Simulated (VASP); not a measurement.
# Cr (Fm-3m) in VASP: notebook

The runs below take Cr through single point, with LDA.

Program: VASP 6.6.1. These are calculated values, not measurements. Logs are shortened: lines on timing, memory, paths and dates and some standing lists are left out, and cuts for length are marked.

## (1) The cell of the first run

It takes space group Fm-3m (No. 225, cubic). The conventional cell has a = 3.543 Å, b = 3.543 Å, c = 3.543 Å, α = 90.00°, β = 90.00°, γ = 90.00°. Cr (site symmetry m-3m) has 12 Cr at 2.51 Å within 3.3 Å.

This isn't the form of Cr at room conditions, which is bcc.

## (2) Single point, LDA, collinear spin, ferromagnetic start

INCAR

```
SYSTEM = Cr
ALGO     = Normal         ! electronic algorithm
EDIFF    = 1E-7           ! SCF threshold, eV
ENCUT    = 520            ! plane-wave cutoff, eV
GGA      = CA             ! functional
ISIF     = 2              ! what is computed and relaxed
ISMEAR   = -1             ! smearing method
ISPIN    = 2              ! spin polarisation
LASPH    = .TRUE.         ! aspherical terms in the spheres
LCHARG   = .FALSE.        ! write CHGCAR
LMAXMIX  = 4              ! l up to which the mixer works
LORBIT   = 11             ! projections on sites
LREAL    = .FALSE.        ! projectors in reciprocal space
LWAVE    = .FALSE.        ! write WAVECAR
MAGMOM   = 1.5            ! initial moments
NBANDS   = 16             ! bands
NELM     = 150            ! most SCF steps
PREC     = Accurate       ! precision mode
SIGMA    = 0.05           ! smearing width, eV
```

KPOINTS

```
k-points
0
G
  25 25 25
  0 0 0
```

POSCAR

```
Cr
1.0
    0.0000000000      1.7715319892      1.7715319892
    1.7715319892      0.0000000000      1.7715319892
    1.7715319892      1.7715319892      0.0000000000
Cr
1
Direct
    0.0000000000      0.0000000000      0.0000000000
```

Potentials or basis: VASP PAW LDA potentials, release 64 (Cr_pv).

Launch:

```
$ cat potpaw_LDA.64/Cr_pv/POTCAR > POTCAR
$ mpirun -np 1 vasp_std > vasp.out
```

OUTCAR:

```text
SYSTEM = Cr
   EDIFF = 1E-7
   ENCUT = 520
   GGA = CA
   ISIF = 2
   ISMEAR = -1
   ISPIN = 2
   LASPH = .TRUE.
   LORBIT = 11
   LREAL = .FALSE.
   NELM = 150
   PREC = Accurate

 ion  position               nearest neighbor table
   1  0.000  0.000  0.000-

  LATTYP: Found a face centered cubic cell.
 ALAT       =     3.5430639784

  Lattice vectors:

 A1 = (   0.0000000000,   1.7715319892,   1.7715319892)
 A2 = (   1.7715319892,   0.0000000000,   1.7715319892)
 A3 = (   1.7715319892,   1.7715319892,   0.0000000000)

Analysis of symmetry for initial positions (statically):
=====================================================================
 Subroutine PRICEL returns:
 Original cell was already a primitive cell.

 Routine SETGRP: Setting up the symmetry group for a
 face centered cubic supercell.

 Subroutine GETGRP returns: Found 48 space group operations
 (whereof 48 operations were pure point group operations)
 out of a pool of 48 trial point group operations.

The static configuration has the point symmetry O_h .

Analysis of symmetry for dynamics (positions and initial velocities):
=====================================================================
 Subroutine PRICEL returns:
 Original cell was already a primitive cell.

 Routine SETGRP: Setting up the symmetry group for a
 face centered cubic supercell.

 Subroutine GETGRP returns: Found 48 space group operations
 (whereof 48 operations were pure point group operations)
 out of a pool of 48 trial point group operations.

The dynamic configuration has the point symmetry O_h .

Analysis of structural, dynamic, and magnetic symmetry:
=====================================================================
 Subroutine PRICEL returns:
 Original cell was already a primitive cell.

 Routine SETGRP: Setting up the symmetry group for a
 face centered cubic supercell.

 Subroutine GETGRP returns: Found 48 space group operations
 (whereof 48 operations were pure point group operations)
 out of a pool of 48 trial point group operations.

The overall configuration has the point symmetry O_h .

 Subroutine INISYM returns: Found 48 space group operations
 (whereof 48 operations are pure point group operations),
 and found     1 'primitive' translations

----------------------------------------------------------------------------------------

                                     Primitive cell

  volume of cell :      11.1193

  direct lattice vectors                    reciprocal lattice vectors
     0.000000000  1.771531989  1.771531989    -0.282241587  0.282241587  0.282241587
     1.771531989  0.000000000  1.771531989     0.282241587 -0.282241587  0.282241587
     1.771531989  1.771531989  0.000000000     0.282241587  0.282241587 -0.282241587

  length of vectors
     2.505324565  2.505324565  2.505324565     0.488856769  0.488856769  0.488856769

  position of ions in fractional coordinates (direct lattice)
     0.000000000  0.000000000  0.000000000

  ion indices of the primitive-cell ions
   primitive index   ion index
                 1           1

----------------------------------------------------------------------------------------

 KPOINTS: k-points

Automatic generation of k-mesh.
 Grid dimensions read from file:
 generate k-points for:   25   25   25

 Generating k-lattice:

  Cartesian coordinates                     Fractional coordinates (reciprocal lattice)
    -0.011289663  0.011289663  0.011289663     0.040000000  0.000000000  0.000000000
     0.011289663 -0.011289663  0.011289663     0.000000000  0.040000000  0.000000000
     0.011289663  0.011289663 -0.011289663     0.000000000  0.000000000  0.040000000

  Length of vectors
     0.019554271  0.019554271  0.019554271

  Shift w.r.t. Gamma in fractional coordinates (k-lattice)
     0.000000000  0.000000000  0.000000000

 Subroutine IBZKPT returns following result:
 ===========================================

 Found    455 irreducible k-points:

 Following reciprocal coordinates:
            Coordinates               Weight
  0.000000  0.000000  0.000000      1.000000
  0.040000  0.000000  0.000000      8.000000
  0.080000  0.000000  0.000000      8.000000
  0.120000  0.000000  0.000000      8.000000
  0.160000  0.000000  0.000000      8.000000
  0.200000  0.000000  0.000000      8.000000
[... 16 lines left out ...]
  0.400000  0.040000  0.000000     24.000000
  0.440000  0.040000  0.000000     24.000000
 [... further k-points ...]
   k-points           NKPTS =    455   k-points in BZ     NKDIM =    455   number of bands    NBANDS=     16
   number of dos      NEDOS =    301   number of ions     NIONS =      1
   total plane-waves  NPLWV =   8000
   dimension x,y,z NGX =    20 NGY =   20 NGZ =   20
   dimension x,y,z NGXF=    40 NGYF=   40 NGZF=   40
   ions per type =               1
   NGX,Y,Z   is equivalent  to a cutoff of  13.27, 13.27, 13.27 a.u.
   NGXF,Y,Z  is equivalent  to a cutoff of  26.54, 26.54, 26.54 a.u.
 SYSTEM =  Cr
   PREC   = accura    normal or accurate (medium, high low for compatibility)
   ISTART =      0    job   : 0-new  1-cont  2-samecut
   ICHARG =      2    charge: 1-file 2-atom 10-const
   ISPIN  =      2    spin polarized calculation?
   LNONCOLLINEAR =      F non collinear calculations
   LSORBIT =      F    spin-orbit coupling
   LASPH  =      T    aspherical Exc in radial PAW
   ENCUT  =  520.0 eV  38.22 Ry    6.18 a.u.   4.66  4.66  4.66*2*pi/ulx,y,z
   NELM   =    150;   NELMIN=  2; NELMDL= -5     # of ELM steps
   EDIFF  = 0.1E-06   stopping-criterion for ELM
   LREAL  =      F    real-space projection
   EDIFFG = 0.1E-05   stopping-criterion for IOM
   NSW    =      0    number of steps for IOM
   IBRION =     -1    ionic relax: 0-MD 1-quasi-New 2-CG
   NFREE  =      0    steps in history (QN), initial steepest desc. (CG)
   ISIF   =      2    stress and relaxation
   ISYM   =      2    0-nonsym 1-usesym 2-fastsym
   POTIM  = 0.5000    time-step for ionic-motion
   TEBEG  =    0.0;   TEEND  =   0.0 temperature during run
   PSTRESS=    0.0 pullay stress
   NELECT =      12.0000    total number of electrons
   NUPDOWN=      -1.0000    fix difference up-down
   EMIN   =  10.00;   EMAX   =-10.00  energy-range for DOS
   EFERMI =   0.00;   METHOD = LEGACY
   ISMEAR =    -1;   SIGMA  =   0.05  broadening in eV -4-tet -1-fermi 0-gaus
   EFERMI_NEDOS =   21; number of points for ismear=-14 and -15
   IALGO  =     38    algorithm
   IMIX   =      4    mixing-type and parameters
     AMIX     =   0.40;   BMIX     =  1.00
     AMIX_MAG =   1.60;   BMIX_MAG =  1.00
  volume/ion in A,a.u.               =      11.12        75.04
  Fermi-wavevector in a.u.,A,eV,Ry     =   1.679228  3.173280 38.365784  2.819806
  Thomas-Fermi vector in A             =   2.763177
   LORBIT       =     11    0 simple, 1 ext, 2 COOP (PROOUT), +10 PAW based schemes
   GGA     = CA    functional components
   LHFCALC =     F    Hartree Fock is set to
   AEXX    =    0.0000 exact exchange contribution
   IVDW    =     0    specifies the selected vdW correction
   LEPSILON=     F    determine dielectric tensor
   LRPA    =     F    only Hartree local field effects (RPA)
 spin polarized calculation
  energy-cutoff  :      520.00
  volume of cell :       11.12
 maximum number of plane-waves:       311
   NGX =  9   NGY =  9   NGZ =  9

 number of electron      11.9999995 magnetization       0.0004537

 number of electron      11.9999995 magnetization      -0.0000219

 Free energy of the ion-electron system (eV)
  ---------------------------------------------------
  ext. energy  EPLUGINS =         0.00000000
  ---------------------------------------------------
  free energy    TOTEN  =       -10.22240224 eV

  energy without entropy =      -10.20888853  energy(sigma->0) =      -10.21564538

 E-fermi :  11.0624     XC(G=0): -14.2114

 val. band max:       11.0601204289   @ k =  -0.2400   0.1200   0.0400
 cond. band min:      11.0663484105   @ k =   0.2800   0.2400   0.0400
 fundamental gap:      0.0062279815
 Fermi energy:        11.0623557224

 spin component 1

 k-point     1 :       0.0000    0.0000    0.0000
  band No.  band energies     occupation
      1     -30.7711      1.00000
      2     -30.7711      1.00000
      3     -30.7711      1.00000
      4       3.4361      1.00000
      5      10.5896      0.99992
      6      10.5896      0.99992
[... 8 lines left out ...]
     15      42.6606      0.00000
     16      43.6541      0.00000

 k-point     2 :       0.0400    0.0000    0.0000
  band No.  band energies     occupation
      1     -30.7887      1.00000
      2     -30.7733      1.00000
      3     -30.7733      1.00000
      4       3.5055      1.00000
      5      10.5549      0.99996
      6      10.6139      0.99987
[... 8 lines left out ...]
     15      42.9855      0.00000
     16      43.6373      0.00000
[... 387 lines left out ...]
      5      10.4790      0.99999
      6      10.6110      0.99988
[... 8 lines left out ...]
     15      40.2490      0.00000
     16      41.0278      0.00000

 k-point    24 :       0.4400    0.0400    0.0000
  band No.  band energies     occupation
      1     -31.7845      1.00000
      2     -30.9083      1.00000
      3     -30.9062      1.00000
      4       6.9379      1.00000
      5      10.4063      1.00000
      6      10.5304      0.99998
[... 8 lines left out ...]
     15      40.3976      0.00000
     16      40.8094      0.00000

 [... further k-points ...]

 spin component 2

 k-point     1 :       0.0000    0.0000    0.0000
  band No.  band energies     occupation
      1     -30.7711      1.00000
      2     -30.7711      1.00000
      3     -30.7711      1.00000
      4       3.4360      1.00000
      5      10.5896      0.99992
      6      10.5896      0.99992
[... 8 lines left out ...]
     15      42.6606      0.00000
     16      43.6541      0.00000

 k-point     2 :       0.0400    0.0000    0.0000
  band No.  band energies     occupation
      1     -30.7888      1.00000
      2     -30.7733      1.00000
      3     -30.7733      1.00000
      4       3.5055      1.00000
      5      10.5549      0.99996
      6      10.6139      0.99987
[... 8 lines left out ...]
     15      42.9855      0.00000
     16      43.6373      0.00000
[... 387 lines left out ...]
      5      10.4789      0.99999
      6      10.6110      0.99988
[... 8 lines left out ...]
     15      40.2490      0.00000
     16      41.0278      0.00000

 k-point    24 :       0.4400    0.0400    0.0000
  band No.  band energies     occupation
      1     -31.7845      1.00000
      2     -30.9084      1.00000
      3     -30.9062      1.00000
      4       6.9379      1.00000
      5      10.4063      1.00000
      6      10.5303      0.99998
[... 8 lines left out ...]
     15      40.3975      0.00000
     16      40.8094      0.00000

 [... further k-points ...]
[... 5 lines left out ...]
  --------------------------------------------------------------------------------------
  -------------------------------------------------------------------------------------
  Total        0.0147985      0.0147985      0.0147985     -0.0000000     -0.0000000      0.0000000
  in kB        2.1323083      2.1323083      2.1323083     -0.0000000     -0.0000000      0.0000000
  external PRESSURE =       2.1323083 kB  Pullay stress =       0.0000000 kB

 VOLUME and BASIS-vectors are now :
 -----------------------------------------------------------------------------
  energy-cutoff  :      520.00
  volume of cell :       11.12
      direct lattice vectors                 reciprocal lattice vectors
     0.000000000  1.771531989  1.771531989    -0.282241587  0.282241587  0.282241587
     1.771531989  0.000000000  1.771531989     0.282241587 -0.282241587  0.282241587
     1.771531989  1.771531989  0.000000000     0.282241587  0.282241587 -0.282241587

 POSITION                                       TOTAL-FORCE (eV/Angst)
 -----------------------------------------------------------------------------------
      0.00000      0.00000      0.00000         0.000000     -0.000000      0.000000
 -----------------------------------------------------------------------------------
    total drift:                                0.000000      0.000000      0.000000

  FREE ENERGIE OF THE ION-ELECTRON SYSTEM (eV)
  ---------------------------------------------------
  free  energy   TOTEN  =       -10.2224022360 eV

  energy  without entropy=      -10.2088885285  energy(sigma->0) =      -10.21564538

 total charge

# of ion       s       p       d       tot
------------------------------------------
    1        0.451   6.405   4.304  11.160

 magnetization (x)

# of ion       s       p       d       tot
------------------------------------------
    1       -0.000  -0.000  -0.000  -0.000
```

Run time: 64 s. Hardware: 1 thread of Intel Xeon 6975P-C (Granite Rapids), shared host; peak memory 0.22 GiB.

What came out:

* Free energy: -10.2224 eV
* Pressure: 0.2 GPa
* Band gap on the k mesh: zero (filled and empty bands overlap)
* Net moment: 0.00 μB per cell
* Valence electrons inside the program's atomic spheres: Cr 11.16

Levels at points of the mesh, in eV from the Fermi level:
Spin up:
```
           k point  band 2  band 3  band 4  band 5  band 6  band 7  band 8  band 9  band 10  band 11
(0.00, 0.00, 0.00)  -41.83  -41.83   -7.63   -0.47   -0.47   -0.47    1.42    1.42     5.85    20.30
```
Spin down:
```tsv
k point	band 2	band 3	band 4	band 5	band 6	band 7	band 8	band 9	band 10	band 11
(0.00, 0.00, 0.00)	-41.83	-41.83	-7.63	-0.47	-0.47	-0.47	1.42	1.42	5.85	20.30
```

## (3) Single point, LDA (10.25 Å³/atom)

This run uses another cell than the first one, of 10.25 Å³/atom.

INCAR

```
SYSTEM = Cr
PREC = Accurate
ENCUT = 520
EDIFF = 1E-7
ISMEAR = -1
SIGMA = 0.1
LREAL = .FALSE.
LASPH = .TRUE.
NELM = 60
ALGO = Normal
ISIF = 2
LWAVE = .FALSE.
LCHARG = .TRUE.
GGA = CA
LELF = .TRUE.
LVHAR = .TRUE.
NBANDS = 12
```

KPOINTS

```
Automatic mesh
0
G
  25 25 25
  0 0 0
```

POSCAR

```
Cr
1.0
    0.0000000000      1.7240745801      1.7240745801
    1.7240745801      0.0000000000      1.7240745801
    1.7240745801      1.7240745801      0.0000000000
Cr
1
Direct
    0.0000000000      0.0000000000      0.0000000000
```

Potentials or basis: VASP PAW LDA potentials, release 64 (Cr_pv).

Launch:

```
$ cat potpaw_LDA.64/Cr_pv/POTCAR > POTCAR
$ mpirun -np 1 vasp_std > vasp.out
```

It took 66 s on 1 thread of Intel Xeon 8259CL, shared host; peak memory 0.16 GiB.

Results (log left out):

* Free energy: -10.1711 eV
* Pressure: 27.4 GPa
* Band gap on the k mesh: zero (bands 6 and 7 overlap by 3.59 eV)

Levels at points of the mesh, in eV from the Fermi level:
```csv
k point,band 3,band 4,band 5,band 6,band 7,band 8,band 9,band 10
"(0.00, 0.00, 0.00)",-41.68,-7.87,-0.57,-0.57,-0.57,1.56,1.56,5.96
```

Caveat: the cell stands under pressure; an empty level that is flat over the whole mesh can mark a ghost state of the potentials, or a narrow d or f band; the run has no spin polarisation. Spin polarisation is off, so any magnetic state and its effect on volume and gap are missing.

## (4) Single point, LDA (10.70 Å³/atom)

This run uses another cell than the first one, of 10.70 Å³/atom.

INCAR

```
ALGO = Normal ; EDIFF = 1E-6
ENCUT = 520 ; ISIF = 2
ISMEAR = -1 ; LASPH = True
LCHARG = False ; LREAL = False
LWAVE = False ; NBANDS = 12
NELM = 60 ; PREC = Accurate
SIGMA = 0.1
```

KPOINTS

```
k-points
0
Gamma
  25 25 25
```

POSCAR

```
Cr
1.0
    0.0000000000      1.7487075450      1.7487075450
    1.7487075450      0.0000000000      1.7487075450
    1.7487075450      1.7487075450      0.0000000000
Cr
1
Direct
    0.0000000000      0.0000000000      0.0000000000
```

Launch:

```
$ cat potpaw_LDA.64/Cr_pv/POTCAR > POTCAR
$ mpirun -np 1 vasp_std > vasp.out
```

It took 64 s on 1 thread of Intel Xeon 8259CL, shared host; peak memory 0.16 GiB.

The run converged. Its results:

| Property | Result |
| --- | --- |
| Free energy | -10.2259 eV |
| Pressure | 12.4 GPa |
| Band gap on the k mesh | zero (bands 6 and 7 overlap by 3.37 eV) |

Levels at points of the mesh, in eV from the Fermi level:
```tsv
k point	band 3	band 4	band 5	band 6	band 7	band 8	band 9	band 10
(0.00, 0.00, 0.00)	-41.77	-7.76	-0.53	-0.53	-0.53	1.48	1.48	5.89
```

Caveat: the cell stands under pressure; the run has no spin polarisation.
